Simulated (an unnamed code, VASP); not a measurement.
## Two plane-wave programs on TaSiO4

Contents of INCAR:

```
SYSTEM = TaSiO4
PREC     = Accurate       ! precision mode
ENCUT    = 1340           ! plane-wave cutoff, eV
EDIFF    = 1E-6           ! SCF threshold, eV
ISMEAR   = 0              ! smearing method
SIGMA    = 0.1            ! smearing width, eV
LREAL    = .FALSE.        ! projectors in reciprocal space
LASPH    = .TRUE.         ! aspherical terms in the spheres
NELM     = 120            ! most SCF steps
ALGO     = Normal         ! electronic algorithm
ISIF     = 2              ! what is computed and relaxed
LWAVE    = .FALSE.        ! write WAVECAR
LCHARG   = .FALSE.        ! write CHGCAR
GGA      = PE             ! functional
NBANDS   = 30             ! bands
GGA_COMPAT= .FALSE.
```

KPOINTS

```
regular mesh
0
G
  4 4 6
  0 0 0
```

Contents of POSCAR:

```
TaSiO4
1.0
    4.6417778800      0.0000000000      0.0000000000
    0.0000000000      4.6417778800      0.0000000000
    0.0000000000      0.0000000000      3.0356047300
Ta Si O
1 1 4
Direct
    0.0000000000      0.0000000000      0.5000000000
    0.5000000000      0.5000000000      0.0000000000
    0.6306284400      0.0000000000      0.5000000000
    0.3693715600      0.0000000000      0.5000000000
    0.0000000000      0.6306284400      0.5000000000
    0.0000000000      0.3693715600      0.5000000000
```

Input for the unnamed code:

```yaml
crystal:
  lattice:
    - [4.64177788, 0.0, 0.0]
    - [0.0, 4.64177788, 0.0]
    - [0.0, 0.0, 3.03560473]
  atoms:
    - { symbol: Ta, position: [0.0, 0.0, 0.5] }
    - { symbol: Si, position: [0.5, 0.5, 0.0] }
    - { symbol: O, position: [0.63062844, 0.0, 0.5] }
    - { symbol: O, position: [0.36937156, 0.0, 0.5] }
    - { symbol: O, position: [0.0, 0.63062844, 0.5] }
    - { symbol: O, position: [0.0, 0.36937156, 0.5] }
basis:
  ecutwfc: 420
kpoints:
  mp_grid: { grid: [4, 4, 6] }
hamiltonian:
  xc: pbe
scf:
  occupations: { method: gaussian, width: 0.1 }
  lower_state_search: "off"
output:
  forces: true
  stress: true
  eigenvalues: true
```

Alike in both runs: task single point; functional PBE; k mesh 4 × 4 × 6; occupations gaussian, width 0.1 eV; no spin polarisation.

|  | VASP | unnamed code |
| --- | --- | --- |
| version | VASP 6.6.1 | unnamed code |
| potentials or method | VASP PAW PBE potentials, release 64 (Ta_sv_GW, Si, O_h) | scalar-relativistic, plane waves, PAW |
| plane-wave cutoff (eV) | 1340 | 420 |
| valence electrons in the cell | 41 | 41 |

|  | VASP | unnamed code | unnamed code less VASP |
| --- | --- | --- | --- |
| gap on the k mesh at the Fermi level (eV) | none | none | - |
| rms of the force components (eV/Å) | 0.928 | 0.888 | -0.0406 |

Atom by atom the forces differ by 0.041 eV/Å (rms over components). A gap of «none» marks a metal or a gap that the smearing closes. The functional is the same, so the differences come from potentials, cutoffs and numerics.

Spin-orbit coupling is off throughout.

How long it took:

|  | unnamed code | VASP |
| --- | --- | --- |
| wall time | 3.1 s | not given |
| run on | 1 thread | 1 core |
| processor | Arm Neoverse V2 | Intel Xeon 6975P-C (Granite Rapids) |
| launch command | `dft run input.yaml --threads 1 --pin off --max-ram 2560MiB --backend cpu --events-out ev --progress --plain --runs-dir out` | `mpirun -np 1 vasp_std > vasp.out` |

Each time is that of a single run on a shared host, so it is rough. A run may also have computed things that aren't shown. The unnamed code was a development build.
